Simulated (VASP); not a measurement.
Set up this calculation in VASP 6.6.1, as the native input.

| Item | Value |
| --- | --- |
| Task | single point |
| Functional | r2SCAN |
| Potentials or basis | VASP PAW PBE potentials, release 64 (Pb_d, F) |
| Cutoff | 520 eV |
| k mesh | 8 × 8 × 8 |
| Occupations | gaussian, width 0.05 eV |
| Spin | no spin polarisation |
| Dipole correction | no |
| Further INCAR settings | ALGO = Normal; EDIFF = 1e-07; NBANDS = 21 |

Crystal: PbF2.

```
Pb F
1.0
    -0.14849    2.96985    2.96985
     2.82136    0.00000    2.82136
     2.96985    2.96985   -0.14849
Pb F
1 2
Cartesian
  0.0000 0.0000 0.0000
  1.4107 1.4849 1.4107
  4.2320 4.4548 4.2320
```

This cell differs from its parent crystal: strain -0.1000 x Voigt [0, 0, 0, 0, 1, 0].

One way to write it, as run:

POSCAR

```
PbF2
1.0
   -0.1484925000      2.9698500000      2.9698500000
    2.8213575000      0.0000000000      2.8213575000
    2.9698500000      2.9698500000     -0.1484925000
Pb F
1 2
Direct
    0.0000000000      0.0000000000      0.0000000000
    0.2500000000      0.2500000000      0.2500000000
    0.7500000000      0.7500000000      0.7500000000
```

INCAR.step1

```
PREC = Accurate
ENCUT = 520
ISMEAR = 0
SIGMA = 0.05
LREAL = False
LASPH = True
NELM = 60
NBANDS = 21
GGA = PE
ALGO = Normal
EDIFF = 1E-4
LWAVE = True
LCHARG = False
```

INCAR.step2

```
PREC = Accurate
ENCUT = 520
EDIFF = 1E-7
ISMEAR = 0
SIGMA = 0.05
LREAL = False
LASPH = True
NELM = 60
ALGO = Normal
ISIF = 2
LWAVE = False
LCHARG = False
METAGGA = R2SCAN
LMIXTAU = True
NBANDS = 21
ISTART = 1
```

KPOINTS

```
regular mesh
0
Gamma
  8 8 8
```

Potentials or basis: VASP PAW PBE potentials, release 64 (Pb_d, F).

Launch:

```sh
$ cat potpaw_PBE.64/Pb_d/POTCAR potpaw_PBE.64/F/POTCAR > POTCAR
$ cp INCAR.step1 INCAR
$ mpirun -np 1 vasp_std > vasp.out
$ cp INCAR.step2 INCAR
$ mpirun -np 1 vasp_std > vasp.out
```

It gave:

```yaml
Pressure: 0.2 GPa
Largest_force: 0.283 eV/Å
Band_gap_on_the_k_mesh: 4.82 eV (least direct gap 5.00 eV)
```

Caveat: the cell differs from its parent crystal (strain -0.1000 x Voigt [0, 0, 0, 0, 1, 0]); the PAW data sets were made with another functional, which shifts forces and pressure a little; spin-orbit coupling is left out, which moves the levels of the heavy elements.

It took 2.5 min on 1 thread of Intel(R) Xeon(R) 6975P-C (Granite Rapids), on a shared host, peak memory 0.24 GiB.
